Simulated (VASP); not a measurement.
A run of VASP 6.6.1:

The input INCAR:

```
SYSTEM = In2O3
PREC = Accurate
ENCUT = 520
EDIFF = 1E-7
ISMEAR = 0
SIGMA = 0.1
LREAL = .False.
LASPH = .True.
NELM = 60
ALGO = Normal
ISIF = 2
LWAVE = .False.
LCHARG = .True.
GGA = PE
LELF = .True.
LVHAR = .True.
NBANDS = 55
```

File KPOINTS:

```
regular mesh
0
Gamma
  4 4 4
  0 0 0
```

Contents of POSCAR:

```
In2O3
1.0
   -2.7922749007      4.8355060178     -0.0056578851
   -5.5723485840      0.0069935729     -0.0078514805
   -2.7812565806      1.6124231430      4.9123637001
In O
4 6
Direct
    0.1427343985      0.1424134770      0.5718127269
    0.3571173693      0.3575312719      0.9282122079
    0.8572576209      0.8575840912      0.4281974513
    0.6428774910      0.6424655386      0.0717986528
    0.2497392790      0.9535229188      0.2499197685
    0.5463211051      0.2501461731      0.2501280537
    0.9534378869      0.5465033878      0.2499408452
    0.7502568125      0.0464808422      0.7500782950
    0.4536865597      0.7498513686      0.7498636871
    0.0465714770      0.4535009310      0.7500483115
```

Potentials or basis: VASP PAW PBE potentials, release 64 (In_d, O).

Command:

```sh
$ cat potpaw_PBE.64/In_d/POTCAR potpaw_PBE.64/O/POTCAR > POTCAR
$ mpirun -np 1 vasp_std > vasp.out
```

Hardware: 1 thread of Intel Xeon 8259CL, on a shared host.

How long does it take, and how much memory?

Wall time 6.8 min on 1 thread of Intel Xeon 8259CL, on a shared host, peak memory 0.38 GiB. Counts: scf iterations 15, k points 36.
